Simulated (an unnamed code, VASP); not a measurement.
## Hf2SiOF2 in VASP and in the unnamed code

```
CELL_PARAMETERS angstrom
4.33295 0.00000 0.00000
0.00000 4.33295 0.00000
0.00000 0.00000 4.53141
ATOMIC_POSITIONS crystal
Hf 0.00000 0.50000 0.50000
Hf 0.50000 0.00000 0.50000
Si 0.00000 0.00000 0.00000
O 0.00000 0.00000 0.50000
F 0.50000 0.50000 0.73517
F 0.50000 0.50000 0.26483
```

Change from the starting cell: species swapped into the LaCr2Si2C type (P4/mmm, No. 123).

Alike in both runs: functional PBE; k mesh 10 × 10 × 8; occupations gaussian, width 0.1 eV; no spin polarisation.

The unnamed code relaxed the structure, and its values are those at the end. VASP's run is a single point on that final structure, the one shown.

|  | VASP | unnamed code |
| --- | --- | --- |
| version | VASP 6.6.1 | unnamed code |
| potentials or method | VASP PAW PBE potentials, release 64 (Hf_pv, Si, O, F) | scalar-relativistic, plane waves, PAW |
| plane-wave cutoff (eV) | 520 | 420 |
| valence electrons in the cell | 44 | 76 |

```csv
,VASP,unnamed code,unnamed code less VASP
gap on the k mesh at the Fermi level (eV),none,none,-
pressure (GPa),-1.6,0.0,+1.63
rms of the force components (eV/Å),0.027,0.002,-0.0253
```

A gap of «none» marks a metal or a gap that the smearing closes. With one functional, cell and mesh, what is left measures potentials, basis and numerics. VASP's potentials hold 44 valence electrons a cell and the unnamed code's 76, so a difference there can come from the potentials and not from the codes.

Neither program's run includes spin-orbit coupling.

Time and hardware:

- unnamed code: 6.0 min of wall time on 1 thread of an Intel Xeon at 2.5 GHz (Skylake/Cascade Lake), started by `dft run input.yaml --threads 1 --pin off --max-ram 2560MiB --backend cpu --events-out ev --progress --plain --runs-dir out`.

Each run was timed once on a host shared with other jobs, which can slow it. The unnamed code's time covers its whole relaxation, of 7 steps. The unnamed code was a development build.
